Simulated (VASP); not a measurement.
# SiO2 (P-1) in VASP: relaxation of the atoms with PBE

Aim: the relaxation of the atoms of SiO2 with PBE.

All numbers are computed with VASP 6.6.1; they aren't measurements. Logs are shortened: lines on timing, memory, paths and dates and some standing lists are left out, and cuts for length are marked.

## Step 1: The cell of the first run

The typed cell holds 12 atoms: a = 6.895 Å, b = 6.895 Å, c = 6.850 Å, α = 100.76°, β = 95.24°, γ = 135.04°.

## Step 2: Relaxation of the atoms, PBE (shear of c along a, cell held: +6.0 %)

File INCAR:

```
SYSTEM = SiO2
PREC = Accurate ; ENCUT = 520
EDIFF = 1E-7 ; ISMEAR = 0
SIGMA = 0.02 ; LREAL = .False.
LASPH = .True. ; NELM = 80
ALGO = Normal ; ISIF = 2
LWAVE = .False. ; LCHARG = .False.
GGA = PE ; IBRION = 2
NSW = 60 ; EDIFFG = -0.008
KPAR = 8
```

File KPOINTS:

```
Automatic mesh
0
Gamma
  6 6 6
  0 0 0
```

File POSCAR:

```
SiO2
1.0
   -4.5052549898      4.5052549898      2.6365112355
    4.5052549898     -4.5052549898      2.6365112355
    4.2554801124      4.7550298672     -2.4903409805
Si O
4 8
Direct
    0.1733815312      0.1844713405      0.3537660389
    0.8284867898      0.1822109530      0.0110880735
    0.1715132102      0.8177890470     -0.0110880735
    0.8266184688      0.8155286595      0.6462339611
    0.5000000000      0.5000000000      0.5000000000
    0.0000000000      0.5000000000      0.0000000000
    0.5000000000      0.0000000000      0.0000000000
    0.0000000000      0.0000000000      0.5000000000
    0.0013571777      0.2321337690      0.2307121004
    0.8113347898     -0.0020672748      0.8134218663
    0.1886652102      0.0020672748      0.1865781337
   -0.0013571777      0.7678662310      0.7692878996
```

Potentials or basis: VASP PAW PBE potentials, release 64 (Si, O).

Command:

```bash
$ cat potpaw_PBE.64/Si/POTCAR potpaw_PBE.64/O/POTCAR > POTCAR
$ mpirun -np 8 vasp_std > vasp.out
```

OUTCAR:

```text
SYSTEM = SiO2
   PREC = Accurate
   ENCUT = 520
   EDIFF = 1E-7
   ISMEAR = 0
   LREAL = .False.
   LASPH = .True.
   NELM = 80
   ISIF = 2
   GGA = PE
   IBRION = 2
   NSW = 60
   EDIFFG = -0.008

 ion  position               nearest neighbor table
   1  0.173  0.184  0.354-  11 1.61   8 1.61   5 1.63   9 1.64
   2  0.828  0.182  0.011-  10 1.61   6 1.62   7 1.62   9 1.64
   3  0.172  0.818  0.989-  11 1.61   6 1.62   7 1.62  12 1.64
   4  0.827  0.816  0.646-  10 1.61   8 1.61   5 1.63  12 1.64
   5  0.500  0.500  0.500-   1 1.63   4 1.63
   6  0.000  0.500  0.000-   2 1.62   3 1.62
   7  0.500  0.000  0.000-   2 1.62   3 1.62
   8  0.000  0.000  0.500-   1 1.61   4 1.61
   9  0.001  0.232  0.231-   1 1.64   2 1.64
  10  0.811  0.998  0.813-   4 1.61   2 1.61
  11  0.189  0.002  0.187-   1 1.61   3 1.61
  12  0.999  0.768  0.769-   4 1.64   3 1.64

  LATTYP: Found a triclinic cell.
 ALAT       =     5.2730224710
 B/A-ratio  =     3.4526507082
 C/A-ratio  =     1.3202140300
 COS(alpha) =     0.0050706804
 COS(beta)  =     0.3997233638
 COS(gamma) =     0.8608688970

  Lattice vectors:

 A1 = (   0.0000000000,   0.0000000000,   5.2730224710)
 A2 = (   0.2497748774,  -9.2602848570,  15.6728971580)
 A3 = (   4.2554801124,   4.7550298672,   2.7826814905)

Analysis of symmetry for initial positions (statically):
=====================================================================
 Subroutine PRICEL returns:
 Original cell was already a primitive cell.

 Routine SETGRP: Setting up the symmetry group for a
 triclinic supercell.

 Subroutine GETGRP returns: Found  2 space group operations
 (whereof  2 operations were pure point group operations)
 out of a pool of  2 trial point group operations.

The static configuration has the point symmetry S_2 .

Analysis of symmetry for dynamics (positions and initial velocities):
=====================================================================
 Subroutine PRICEL returns:
 Original cell was already a primitive cell.

 Routine SETGRP: Setting up the symmetry group for a
 triclinic supercell.

 Subroutine GETGRP returns: Found  2 space group operations
 (whereof  2 operations were pure point group operations)
 out of a pool of  2 trial point group operations.

The dynamic configuration has the point symmetry S_2 .

[... 132 lines left out ...]
   EFERMI =   0.00;   METHOD = LEGACY
   ISMEAR =     0;   SIGMA  =   0.02  broadening in eV -4-tet -1-fermi 0-gaus
   EFERMI_NEDOS =   21; number of points for ismear=-14 and -15
   IALGO  =     38    algorithm
   IMIX   =      4    mixing-type and parameters
     AMIX     =   0.40;   BMIX     =  1.00
     AMIX_MAG =   1.60;   BMIX_MAG =  1.00
  volume/ion in A,a.u.               =      17.84       120.38
  Fermi-wavevector in a.u.,A,eV,Ry     =   1.094692  2.068668 16.304556  1.198351
  Thomas-Fermi vector in A             =   2.231002
   LORBIT       =      0    0 simple, 1 ext, 2 COOP (PROOUT), +10 PAW based schemes
   GGA     = PE    functional components
   LHFCALC =     F    Hartree Fock is set to
   AEXX    =    0.0000 exact exchange contribution
   IVDW    =     0    specifies the selected vdW correction
   LEPSILON=     F    determine dielectric tensor
   LRPA    =     F    only Hartree local field effects (RPA)
 conjugate gradient relaxation of ions
 non-spin polarized calculation
 Gauss-broadening in eV      SIGMA  =   0.02
  energy-cutoff  :      520.00
  volume of cell :      214.06
 maximum number of plane-waves:      5782
 NGX is ok and might be reduce to    54
   NGX = 25   NGY = 25   NGZ = 25

--------------------------------------- Ionic step        1  -------------------------------------------

 number of electron      64.0000028 magnetization

 Free energy of the ion-electron system (eV)
  ---------------------------------------------------
  ext. energy  EPLUGINS =         0.00000000
  ---------------------------------------------------
  free energy    TOTEN  =       -94.78960469 eV

  energy without entropy =      -94.78960469  energy(sigma->0) =      -94.78960469

------------------------ aborting loop because EDIFF is reached ----------------------------------------

  FORCE on cell =-STRESS in cart. coord.  units (eV):
  Direction    XX          YY          ZZ          XY          YZ          ZX
  --------------------------------------------------------------------------------------
  -------------------------------------------------------------------------------------
  Total        3.1180200     -5.1752578     -1.3436512      0.1200086     -1.4252433     -1.1148753
  in kB       23.3378642    -38.7359487    -10.0570074      0.8982448    -10.6677105     -8.3446575
  external PRESSURE =      -8.4850307 kB  Pullay stress =       0.0000000 kB
[... 119 lines left out ...]
  FREE ENERGIE OF THE ION-ELECTRON SYSTEM (eV)
  ---------------------------------------------------
  free  energy   TOTEN  =       -94.8049228985 eV

  energy  without entropy=      -94.8049228985  energy(sigma->0) =      -94.80492290

[... ionic steps 4 to 28 ...]

--------------------------------------- Ionic step       29  -------------------------------------------

 number of electron      63.9999999 magnetization

------------------------ aborting loop because EDIFF is reached ----------------------------------------
[... 87 lines left out ...]
--------------------------------------- Ionic step       31  -------------------------------------------

 number of electron      63.9999999 magnetization

 Free energy of the ion-electron system (eV)
  ---------------------------------------------------
  ext. energy  EPLUGINS =         0.00000000
  ---------------------------------------------------
  free energy    TOTEN  =       -94.81338059 eV

  energy without entropy =      -94.81338059  energy(sigma->0) =      -94.81338059

 E-fermi :  -1.0617     XC(G=0):  -7.2774

 val. band max:       -1.1959288252   @ k =   0.5000   0.5000   0.5000
 cond. band min:       4.0996515332   @ k =   0.0000   0.0000   0.0000
 fundamental gap:      5.2955803584
 Fermi energy:        -1.0617430166

 k-point     1 :       0.0000    0.0000    0.0000
  band No.  band energies     occupation
      1     -20.5086      2.00000
      2     -19.6786      2.00000
      3     -19.1533      2.00000
      4     -19.1385      2.00000
      5     -18.6105      2.00000
      6     -18.5701      2.00000
[... 997 lines left out ...]
     38       8.3365      0.00000
     39       8.4090      0.00000

 [... further k-points ...]
[... 5 lines left out ...]
  --------------------------------------------------------------------------------------
  -------------------------------------------------------------------------------------
  Total       -0.3349257     -3.7268765     -1.8045687     -0.0053772     -1.0754031     -0.9464582
  in kB       -2.5068636    -27.8950542    -13.5068982     -0.0402473     -8.0492145     -7.0840831
  external PRESSURE =     -14.6362720 kB  Pullay stress =       0.0000000 kB
[... 27 lines left out ...]
  FREE ENERGIE OF THE ION-ELECTRON SYSTEM (eV)
  ---------------------------------------------------
  free  energy   TOTEN  =       -94.8133805926 eV

  energy  without entropy=      -94.8133805926  energy(sigma->0) =      -94.81338059

 reached required accuracy - stopping structural energy minimisation
```

OSZICAR:

```text
N       E                     dE             d eps       ncg     rms          rms(c)
DAV:   1     0.493283014454E+03    0.49328E+03   -0.31932E+04  8752   0.145E+03
DAV:   2    -0.601520207211E+02   -0.55344E+03   -0.53854E+03 11407   0.343E+02
DAV:   3    -0.107393704786E+03   -0.47242E+02   -0.47069E+02 10283   0.112E+02
[... 283 lines left out ...]
DAV:   1    -0.948133773097E+02   -0.24643E-05   -0.23616E-03  8862   0.290E-01    0.989E-03
DAV:   2    -0.948133814460E+02   -0.41363E-05   -0.50935E-05 10304   0.410E-02    0.694E-03
DAV:   3    -0.948133809133E+02    0.53273E-06   -0.10080E-06 10290   0.744E-03    0.436E-03
DAV:   4    -0.948133806136E+02    0.29968E-06   -0.20573E-06 10304   0.961E-03    0.161E-03
DAV:   5    -0.948133805926E+02    0.20947E-07   -0.24770E-07  8122   0.392E-03
  31 F= -.94813381E+02 E0= -.94813381E+02  d E =-.191095E-04
```

CONTCAR:

```text
SiO2
   1.00000000000000
    -4.5052549898000001    4.5052549898000001    2.6365112355000000
     4.5052549898000001   -4.5052549898000001    2.6365112355000000
     4.2554801123999999    4.7550298672000002   -2.4903409805000001
  Si              O
     4     8
Direct
     0.1725796428856686    0.1874790911736005    0.3539483637737794
     0.8301317077909716    0.1839935409085248    0.0148991597883372
     0.1698682922090285    0.8160064590914751    0.9851008402116630
     0.8274203571143317    0.8125209088263996    0.6460516362262207
     0.5000000000000000    0.5000000000000000    0.5000000000000000
     0.0000000000000000    0.5000000000000000    0.0000000000000000
     0.5000000000000000    0.0000000000000000    0.0000000000000000
     0.0000000000000000    0.0000000000000000    0.5000000000000000
     0.0017993691266490    0.2383207849587182    0.2363747401885696
     0.8169059165079127    0.9967119471868630    0.8202211452088851
     0.1830940834920873    0.0032880528131372    0.1797788547911150
     0.9982006308733509    0.7616792150412817    0.7636252598114306

  0.00000000E+00  0.00000000E+00  0.00000000E+00
  0.00000000E+00  0.00000000E+00  0.00000000E+00
  0.00000000E+00  0.00000000E+00  0.00000000E+00
  0.00000000E+00  0.00000000E+00  0.00000000E+00
  0.00000000E+00  0.00000000E+00  0.00000000E+00
  0.00000000E+00  0.00000000E+00  0.00000000E+00
  0.00000000E+00  0.00000000E+00  0.00000000E+00
  0.00000000E+00  0.00000000E+00  0.00000000E+00
  0.00000000E+00  0.00000000E+00  0.00000000E+00
  0.00000000E+00  0.00000000E+00  0.00000000E+00
  0.00000000E+00  0.00000000E+00  0.00000000E+00
  0.00000000E+00  0.00000000E+00  0.00000000E+00
```

It took 32 min on 8 MPI ranks of AMD EPYC 9R45 (Zen 5), shared host; peak memory 0.89 GiB.

What came out:

```
Free energy                  : -94.8134 eV
Energy gained by relaxing    : 2.0 meV/atom
Ionic steps                  : 31
Pressure after relaxing      : -1.5 GPa
Largest force after relaxing : 0.004 eV/Å
Band gap on the k mesh       : 5.30 eV (least direct gap 5.31 eV)
```

Forces in eV/Å, atoms in the order of the input:
```
Si   0.002  0.004 -0.002
Si   0.001 -0.002 -0.001
Si  -0.001  0.002  0.001
Si  -0.002 -0.004  0.002
O    0.000  0.000  0.000
O    0.000  0.000  0.000
O    0.000  0.000  0.000
O    0.000  0.000  0.000
O    0.000 -0.002  0.000
O    0.001  0.000  0.000
O   -0.001  0.000  0.000
O    0.000  0.002  0.000
```

The path:
```
step  energy change (eV)  largest force (eV/Å)  pressure (GPa)
   1              0.0000                0.6673           -0.85
   2              0.0252                1.0547           -0.98
   3             -0.0153                0.0734           -0.93
   4             -0.0161                0.0814           -0.95
   5             -0.0164                0.1635           -0.99
   6             -0.0166                0.1606           -1.00
   7             -0.0171                0.1511           -1.02
   8             -0.0181                0.1319           -1.06
   9             -0.0194                0.1802           -1.16
  10             -0.0194                0.3298           -1.35
  11             -0.0199                0.2533           -1.25
  12             -0.0207                0.2019           -1.28
  13             -0.0220                0.0817           -1.38
  14             -0.0221                0.0824           -1.42
  15             -0.0222                0.0767           -1.42
  16             -0.0226                0.0640           -1.42
  17             -0.0231                0.0594           -1.41
  18             -0.0231                0.0682           -1.41
  19             -0.0234                0.0410           -1.41
  20             -0.0235                0.0305           -1.41
  21             -0.0235                0.0320           -1.41
  22             -0.0235                0.0273           -1.41
  23             -0.0236                0.0397           -1.42
  24             -0.0236                0.0338           -1.43
  25             -0.0237                0.0242           -1.44
  26             -0.0236                0.0648           -1.47
  27             -0.0237                0.0304           -1.45
  28             -0.0238                0.0139           -1.46
  29             -0.0238                0.0164           -1.46
  30             -0.0238                0.0098           -1.46
  31             -0.0238                0.0043           -1.46
```

Final structure:
```
Si O
1.0
    -4.50525    4.50525    2.63651
     4.50525   -4.50525    2.63651
     4.25548    4.75503   -2.49034
Si O
4 8
Direct
  0.17258 0.18748 0.35395
  0.83013 0.18399 0.01490
  0.16987 0.81601 0.98510
  0.82742 0.81252 0.64605
  0.50000 0.50000 0.50000
  0.00000 0.50000 0.00000
  0.50000 0.00000 0.00000
  0.00000 0.00000 0.50000
  0.00180 0.23832 0.23637
  0.81691 0.99671 0.82022
  0.18309 0.00329 0.17978
  0.99820 0.76168 0.76363
```

Caveat: the cell differs from its parent crystal (shear of c along a, cell held: +6.0 %).
